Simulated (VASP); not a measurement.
# C in VASP: a series of runs

The runs below take C through single point, relaxation of cell and atoms, with RPBE, LDA.

All numbers are computed with VASP 6.6.1; they aren't measurements. Logs are shortened: lines on timing, memory, paths and dates and some standing lists are left out, and cuts for length are marked.

## 1. The cell of the first run

The structure is hexagonal, space group P6_3/mmc (No. 194). Conventional cell: a = 2.477 Å, b = 2.477 Å, c = 9.747 Å, α = 90.00°, β = 90.00°, γ = 120.00°. Within 1.9 Å of C (site symmetry -6m2) lie 3 C at 1.43 Å. C (site symmetry -6m2) has 3 C at 1.43 Å within 1.9 Å.

## 2. Single point, RPBE

Input file INCAR:

```
SYSTEM = C
PREC     = Accurate       ! precision mode
ENCUT    = 600            ! plane-wave cutoff, eV
EDIFF    = 1E-6           ! SCF threshold, eV
ISMEAR   = 0              ! smearing method
SIGMA    = 0.1            ! smearing width, eV
LREAL    = .False.        ! projectors in reciprocal space
LASPH    = .True.         ! aspherical terms in the spheres
NELM     = 120            ! most SCF steps
ALGO     = Normal         ! electronic algorithm
ISIF     = 2              ! what is computed and relaxed
LWAVE    = .False.        ! write WAVECAR
LCHARG   = .False.        ! write CHGCAR
GGA      = RP             ! functional
NBANDS   = 16             ! bands
GGA_COMPAT= .False.
```

Input file KPOINTS:

```
Automatic mesh
0
Gamma
  10 10 3
  0 0 0
```

Input file POSCAR:

```
C
1.0
    2.4769872038      0.0000000000      0.0000000000
   -1.2384936019      2.1451338434      0.0000000000
    0.0000000000      0.0000000000      9.7474627840
C
4
Direct
    0.0000000000      0.0000000000      0.0024999946
    0.0000000000      0.0000000000      0.5024999946
    0.3333333333      0.6666666667      0.0025000054
    0.6666666667      0.3333333333      0.5025000054
```

Potentials or basis: VASP PAW PBE potentials, release 64 (C).

The run is started by

```
$ cat potpaw_PBE.64/C/POTCAR > POTCAR
$ mpirun -np 1 vasp_std > vasp.out
```

OUTCAR:

```text
SYSTEM = C
   PREC = Accurate
   ENCUT = 600
   EDIFF = 1E-6
   ISMEAR = 0
   LREAL = .False.
   LASPH = .True.
   NELM = 120
   ISIF = 2
   GGA = RP

 ion  position               nearest neighbor table
   1  0.000  0.000  0.002-   3 1.43   3 1.43   3 1.43
   2  0.000  0.000  0.502-   4 1.43   4 1.43   4 1.43
   3  0.333  0.667  0.003-   1 1.43   1 1.43   1 1.43
   4  0.667  0.333  0.503-   2 1.43   2 1.43   2 1.43

  LATTYP: Found a hexagonal cell.
 ALAT       =     2.4769872038
 C/A-ratio  =     3.9352091803

  Lattice vectors:

 A1 = (   2.4769872038,   0.0000000000,   0.0000000000)
 A2 = (  -1.2384936019,   2.1451338434,   0.0000000000)
 A3 = (   0.0000000000,   0.0000000000,   9.7474627840)

Analysis of symmetry for initial positions (statically):
=====================================================================
 Subroutine PRICEL returns:
 Original cell was already a primitive cell.

 Routine SETGRP: Setting up the symmetry group for a
 hexagonal supercell.

 Subroutine GETGRP returns: Found 24 space group operations
 (whereof  6 operations were pure point group operations)
 out of a pool of 24 trial point group operations.

The static configuration has the point symmetry C_3v.
 The point group associated with its full space group is D_6h.

Analysis of symmetry for dynamics (positions and initial velocities):
=====================================================================
 Subroutine PRICEL returns:
 Original cell was already a primitive cell.

 Routine SETGRP: Setting up the symmetry group for a
 hexagonal supercell.

 Subroutine GETGRP returns: Found 24 space group operations
 (whereof  6 operations were pure point group operations)
 out of a pool of 24 trial point group operations.

The dynamic configuration has the point symmetry C_3v.
 The point group associated with its full space group is D_6h.

 Subroutine INISYM returns: Found 24 space group operations
 (whereof  6 operations are pure point group operations),
 and found     1 'primitive' translations

----------------------------------------------------------------------------------------

                                     Primitive cell

  volume of cell :      51.7928

  direct lattice vectors                    reciprocal lattice vectors
     2.476987204  0.000000000  0.000000000     0.403716256  0.233085689  0.000000000
    -1.238493602  2.145133843  0.000000000     0.000000000  0.466171378  0.000000000
     0.000000000  0.000000000  9.747462784     0.000000000  0.000000000  0.102590799

  length of vectors
     2.476987204  2.476987204  9.747462784     0.466171378  0.466171378  0.102590799

  position of ions in fractional coordinates (direct lattice)
     0.000000000  0.000000000  0.002499995
     0.000000000  0.000000000  0.502499995
     0.333333333  0.666666667  0.002500005
     0.666666667  0.333333333  0.502500005

  ion indices of the primitive-cell ions
   primitive index   ion index
                 1           1
                 2           2
                 3           3
                 4           4

----------------------------------------------------------------------------------------

 KPOINTS: Automatic mesh

Automatic generation of k-mesh.
 Grid dimensions read from file:
 generate k-points for:   10   10    3

 Generating k-lattice:

  Cartesian coordinates                     Fractional coordinates (reciprocal lattice)
     0.040371626  0.023308569  0.000000000     0.100000000  0.000000000  0.000000000
     0.000000000  0.046617138  0.000000000     0.000000000  0.100000000  0.000000000
     0.000000000  0.000000000  0.034196933     0.000000000  0.000000000  0.333333333

  Length of vectors
     0.046617138  0.046617138  0.034196933

  Shift w.r.t. Gamma in fractional coordinates (k-lattice)
     0.000000000  0.000000000  0.000000000

 Subroutine IBZKPT returns following result:
 ===========================================

 Found     28 irreducible k-points:

 Following reciprocal coordinates:
            Coordinates               Weight
  0.000000  0.000000  0.000000      1.000000
  0.100000 -0.000000  0.000000      6.000000
  0.200000 -0.000000  0.000000      6.000000
  0.300000 -0.000000  0.000000      6.000000
  0.400000 -0.000000  0.000000      6.000000
  0.500000 -0.000000  0.000000      3.000000
[... 16 lines left out ...]
  0.300000  0.100000  0.333333     24.000000
  0.400000  0.100000  0.333333     24.000000
 [... further k-points ...]
   k-points           NKPTS =     28   k-points in BZ     NKDIM =     28   number of bands    NBANDS=     16
   number of dos      NEDOS =    301   number of ions     NIONS =      4
   total plane-waves  NPLWV =  32000
   dimension x,y,z NGX =    20 NGY =   20 NGZ =   80
   dimension x,y,z NGXF=    40 NGYF=   40 NGZF=  160
   ions per type =               4
   NGX,Y,Z   is equivalent  to a cutoff of  13.42, 13.42, 13.64 a.u.
   NGXF,Y,Z  is equivalent  to a cutoff of  26.85, 26.85, 27.29 a.u.
 SYSTEM =  C
   PREC   = accura    normal or accurate (medium, high low for compatibility)
   ISTART =      0    job   : 0-new  1-cont  2-samecut
   ICHARG =      2    charge: 1-file 2-atom 10-const
   ISPIN  =      1    spin polarized calculation?
   LNONCOLLINEAR =      F non collinear calculations
   LSORBIT =      F    spin-orbit coupling
   LASPH  =      T    aspherical Exc in radial PAW
   ENCUT  =  600.0 eV  44.10 Ry    6.64 a.u.   4.95  4.95 19.47*2*pi/ulx,y,z
   NELM   =    120;   NELMIN=  2; NELMDL= -5     # of ELM steps
   EDIFF  = 0.1E-05   stopping-criterion for ELM
   LREAL  =      F    real-space projection
   EDIFFG = 0.1E-04   stopping-criterion for IOM
   NSW    =      0    number of steps for IOM
   IBRION =     -1    ionic relax: 0-MD 1-quasi-New 2-CG
   NFREE  =      0    steps in history (QN), initial steepest desc. (CG)
   ISIF   =      2    stress and relaxation
   ISYM   =      2    0-nonsym 1-usesym 2-fastsym
   POTIM  = 0.5000    time-step for ionic-motion
   TEBEG  =    0.0;   TEEND  =   0.0 temperature during run
   PSTRESS=    0.0 pullay stress
   NELECT =      16.0000    total number of electrons
   NUPDOWN=      -1.0000    fix difference up-down
   EMIN   =  10.00;   EMAX   =-10.00  energy-range for DOS
   EFERMI =   0.00;   METHOD = LEGACY
   ISMEAR =     0;   SIGMA  =   0.10  broadening in eV -4-tet -1-fermi 0-gaus
   EFERMI_NEDOS =   21; number of points for ismear=-14 and -15
   IALGO  =     38    algorithm
   IMIX   =      4    mixing-type and parameters
     AMIX     =   0.40;   BMIX     =  1.00
     AMIX_MAG =   1.60;   BMIX_MAG =  1.00
  volume/ion in A,a.u.               =      12.95        87.38
  Fermi-wavevector in a.u.,A,eV,Ry     =   1.106687  2.091336 16.663826  1.224757
  Thomas-Fermi vector in A             =   2.243191
   LORBIT       =      0    0 simple, 1 ext, 2 COOP (PROOUT), +10 PAW based schemes
   GGA     = RP    functional components
   LHFCALC =     F    Hartree Fock is set to
   AEXX    =    0.0000 exact exchange contribution
   IVDW    =     0    specifies the selected vdW correction
   LEPSILON=     F    determine dielectric tensor
   LRPA    =     F    only Hartree local field effects (RPA)
 non-spin polarized calculation
 Gauss-broadening in eV      SIGMA  =   0.10
  energy-cutoff  :      600.00
  volume of cell :       51.79
 maximum number of plane-waves:      1761
 NGX is ok and might be reduce to    20

 number of electron      16.0000000 magnetization

 Free energy of the ion-electron system (eV)
  ---------------------------------------------------
  ext. energy  EPLUGINS =         0.00000000
  ---------------------------------------------------
  free energy    TOTEN  =       -35.30954388 eV

  energy without entropy =      -35.30954388  energy(sigma->0) =      -35.30954388

 E-fermi :   1.4284     XC(G=0):  -7.7696

 val. band max:        0.9863754326   @ k =   0.3000   0.3000   0.0000
 cond. band min:       2.9409980132   @ k =   0.3000   0.3000   0.0000
 fundamental gap:      1.9546225806
 Fermi energy:         1.4283663397

 k-point     1 :       0.0000    0.0000    0.0000
  band No.  band energies     occupation
      1     -17.5391      2.00000
      2     -17.5310      2.00000
      3      -5.6501      2.00000
      4      -5.4659      2.00000
      5      -1.0781      2.00000
      6      -1.0781      2.00000
[... 8 lines left out ...]
     15      10.1936      0.00000
     16      13.2845      0.00000

 k-point     2 :       0.1000   -0.0000    0.0000
  band No.  band energies     occupation
      1     -17.3042      2.00000
      2     -17.2962      2.00000
      3      -5.3703      2.00000
      4      -5.1891      2.00000
      5      -2.0020      2.00000
      6      -2.0016      2.00000
[... 8 lines left out ...]
     15      11.1706      0.00000
     16      12.4870      0.00000

 k-point     3 :       0.2000   -0.0000    0.0000
  band No.  band energies     occupation
      1     -16.6033      2.00000
      2     -16.5956      2.00000
      3      -4.5425      2.00000
      4      -4.3702      2.00000
      5      -4.1882      2.00000
      6      -4.1868      2.00000
[... 8 lines left out ...]
     15      11.2521      0.00000
     16      13.6564      0.00000

 k-point     4 :       0.3000   -0.0000    0.0000
  band No.  band energies     occupation
      1     -15.4495      2.00000
      2     -15.4427      2.00000
      3      -6.8003      2.00000
      4      -6.7980      2.00000
      5      -3.5305      2.00000
      6      -3.5299      2.00000
[... 8 lines left out ...]
     15      12.6294      0.00000
     16      16.6224      0.00000

 k-point     5 :       0.4000   -0.0000    0.0000
  band No.  band energies     occupation
      1     -13.8798      2.00000
      2     -13.8741      2.00000
      3      -9.3648      2.00000
      4      -9.3616      2.00000
      5      -4.1925      2.00000
      6      -4.1917      2.00000
[... 8 lines left out ...]
     15      14.5126      0.00000
     16      15.6486      0.00000

 k-point     6 :       0.5000   -0.0000    0.0000
  band No.  band energies     occupation
      1     -12.3614      2.00000
      2     -12.3590      2.00000
      3     -11.2288      2.00000
      4     -11.2269      2.00000
      5      -4.4230      2.00000
      6      -4.4226      2.00000
[... 8 lines left out ...]
     15      14.1045      0.00000
     16      14.4206      0.00000
[... 267 lines left out ...]
 k-point    21 :       0.1000    0.1000    0.3333
  band No.  band energies     occupation
      1     -16.8344      2.00000
      2     -16.8305      2.00000
      3      -4.7737      2.00000
      4      -4.6860      2.00000
      5      -3.3596      2.00000
      6      -3.3594      2.00000
[... 8 lines left out ...]
     15      12.1132      0.00000
     16      12.1141      0.00000

 k-point    22 :       0.2000    0.1000    0.3333
  band No.  band energies     occupation
      1     -15.9071      2.00000
      2     -15.9035      2.00000
      3      -5.5224      2.00000
      4      -5.5216      2.00000
      5      -3.7183      2.00000
      6      -3.7179      2.00000
[... 8 lines left out ...]
     15      13.2211      0.00000
     16      13.9675      0.00000

 k-point    23 :       0.3000    0.1000    0.3333
  band No.  band energies     occupation
      1     -14.5428      2.00000
      2     -14.5397      2.00000
      3      -8.0235      2.00000
      4      -8.0223      2.00000
      5      -4.6298      2.00000
      6      -4.6292      2.00000
[... 8 lines left out ...]
     15      14.6626      0.00000
     16      15.8761      0.00000

 k-point    24 :       0.4000    0.1000    0.3333
  band No.  band energies     occupation
      1     -12.8281      2.00000
      2     -12.8257      2.00000
      3     -10.3819      2.00000
      4     -10.3801      2.00000
      5      -5.1033      2.00000
      6      -5.1027      2.00000
[... 8 lines left out ...]
     15      14.4800      0.00000
     16      14.9132      0.00000

 [... further k-points ...]

------------------------ aborting loop because EDIFF is reached ----------------------------------------

  FORCE on cell =-STRESS in cart. coord.  units (eV):
  Direction    XX          YY          ZZ          XY          YZ          ZX
  --------------------------------------------------------------------------------------
  -------------------------------------------------------------------------------------
  Total        0.0041751      0.0041751     -0.0812860     -0.0000000     -0.0000000      0.0000000
  in kB        0.1291533      0.1291533     -2.5145279     -0.0000000     -0.0000000      0.0000000
  external PRESSURE =      -0.7520738 kB  Pullay stress =       0.0000000 kB

 VOLUME and BASIS-vectors are now :
 -----------------------------------------------------------------------------
  energy-cutoff  :      600.00
  volume of cell :       51.79
      direct lattice vectors                 reciprocal lattice vectors
     2.476987204  0.000000000  0.000000000     0.403716256  0.233085689  0.000000000
    -1.238493602  2.145133843  0.000000000     0.000000000  0.466171378  0.000000000
     0.000000000  0.000000000  9.747462784     0.000000000  0.000000000  0.102590799

 POSITION                                       TOTAL-FORCE (eV/Angst)
 -----------------------------------------------------------------------------------
      0.00000      0.00000      0.02437         0.000000      0.000000     -0.000000
      0.00000      0.00000      4.89810        -0.000000     -0.000000     -0.000000
     -0.00000      1.43009      0.02437         0.000000     -0.000000     -0.000000
      1.23849      0.71504      4.89810        -0.000000      0.000000      0.000000
 -----------------------------------------------------------------------------------
    total drift:                                0.000000      0.000000     -0.000150

  FREE ENERGIE OF THE ION-ELECTRON SYSTEM (eV)
  ---------------------------------------------------
  free  energy   TOTEN  =       -35.3095438821 eV

  energy  without entropy=      -35.3095438821  energy(sigma->0) =      -35.30954388
```

It took 31 s on 1 thread of Intel Xeon 8481C, shared host; peak memory 0.17 GiB.

Results:

| Item | Value |
| --- | --- |
| Free energy | -35.3095 eV |
| Pressure | -0.1 GPa |

Stress tensor (GPa, compression positive):
```
 0.01  0.00  0.00
 0.00  0.01  0.00
 0.00  0.00 -0.25
```

Caveat: this functional lacks dispersion, which binds layers or chains, so the pressure and a relaxed spacing across them are unreliable; the PAW data sets were made with another functional, which shifts forces and pressure a little.

## 3. Relaxation of cell and atoms, LDA

This run uses another cell than the first one, of 8.97 Å³/atom.

Input file INCAR:

```
SYSTEM = C
PREC = Accurate
ENCUT = 600
EDIFF = 1E-7
ISMEAR = 0
SIGMA = 0.1
LREAL = .False.
LASPH = .True.
NELM = 120
ALGO = Normal
ISIF = 3
LWAVE = .False.
LCHARG = .False.
GGA = CA
IBRION = 2
NSW = 80
EDIFFG = -0.05
GGA_COMPAT = .False.
NELMIN = 4
```

KPOINTS is that of step 2.

Input file POSCAR:

```
C
1.0
    2.4700000000      0.0000000000      0.0000000000
   -1.2350000000      2.1390830000      0.0000000000
    0.0000000000      0.0000000000      6.7900000000
C
4
Direct
    0.0000000000      0.0000000000      0.0000000000
    0.0000000000      0.0000000000      0.5000000000
    0.3333333333      0.6666666667      0.0050000000
    0.6666666667      0.3333333333      0.5050000000
```

Potentials or basis: VASP PAW LDA potentials, release 64 (C).

The run is started by

```
$ cat potpaw_LDA.64/C/POTCAR > POTCAR
$ mpirun -np 1 vasp_std > vasp.out
```

Run time: 42 s. Hardware: 1 thread of Intel Xeon 8481C, shared host; peak memory 0.14 GiB.

The run converged. Its results:

```yaml
Free_energy: -40.4693 eV
Relaxed_volume: 8.78 Å³/atom
Relaxed_cell: a = 2.446 Å, b = 2.446 Å, c = 6.776 Å, α = 90.00°, β = 90.00°, γ = 120.00°
Space_group_after_relaxing_to_0.1_Å: P6_3/mmc (No. 194)
Energy_gained_by_relaxing: 11.7 meV/atom
Ionic_steps: 6
Pressure_after_relaxing: -0.3 GPa
Largest_force_after_relaxing: 0.005 eV/Å
```

Forces in eV/Å, atoms in the order of the input:
```
C    0.000  0.000 -0.005
C    0.000  0.000 -0.005
C    0.000  0.000  0.005
C    0.000  0.000  0.005
```

Stress tensor (GPa, compression positive):
```
-0.08  0.00  0.00
 0.00 -0.08  0.00
 0.00  0.00 -0.76
```

The path:
| step | energy change (eV) | largest force (eV/Å) | pressure (GPa) | volume (Å³) |
| --- | --- | --- | --- | --- |
| 1 | 0.0000 | 0.5946 | -8.24 | 35.88 |
| 2 | 0.1147 | 0.3984 | 21.15 | 33.52 |
| 3 | -0.0424 | 0.2503 | 0.86 | 35.06 |
| 4 | -0.0424 | 0.2432 | 1.06 | 35.04 |
| 5 | -0.0448 | 0.1712 | -1.21 | 35.16 |
| 6 | -0.0467 | 0.0051 | -0.30 | 35.11 |

Final structure:
```
C
1.0
     2.44615    0.00000    0.00000
    -1.22308    2.11843    0.00000
     0.00000    0.00000    6.77598
C
4
Direct
  0.00000 0.00000 0.00252
  0.00000 0.00000 0.50252
  0.33333 0.66667 0.00248
  0.66667 0.33333 0.50248
```
